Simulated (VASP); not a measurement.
A run of VASP 6.6.1 is set up as follows.

INCAR

```
ALGO = Normal
EDIFF = 1E-6
ENCUT = 520
GGA = PE
ISIF = 2
ISMEAR = 0
LASPH = True
LCHARG = False
LREAL = False
LWAVE = False
NBANDS = 18
NELM = 100
PREC = Accurate
SIGMA = 0.1
```

File KPOINTS:

```
k-points
0
Gamma
  6 6 6
```

Contents of POSCAR:

```
Li3Ti
1.0
    3.6774406341      0.0000000000      0.0000000000
    0.0000000000      3.6774406341      0.0000000000
    0.0000000000      0.0000000000      3.6774406341
Li Ti
3 1
Direct
    0.0000000000      0.5000000000      0.5000000000
    0.5000000000      0.0000000000      0.5000000000
    0.5000000000      0.5000000000      0.0000000000
    0.0000000000      0.0000000000      0.0000000000
```

Potentials or basis: VASP PAW PBE potentials, release 64 (Li_sv, Ti_sv).

Launch:

```sh
$ cat potpaw_PBE.64/Li_sv/POTCAR potpaw_PBE.64/Ti_sv/POTCAR > POTCAR
$ mpirun -np 1 vasp_std > vasp.out
```

Estimate the band gap on the k mesh.

zero (an odd number of electrons rules out a gap without spin polarisation).

Run time: the PBE single point behind this (4 atoms in its input) took 8.3 s of wall time on one MPI rank of Intel Xeon 8481C. The host was shared with other jobs, which can slow a run.
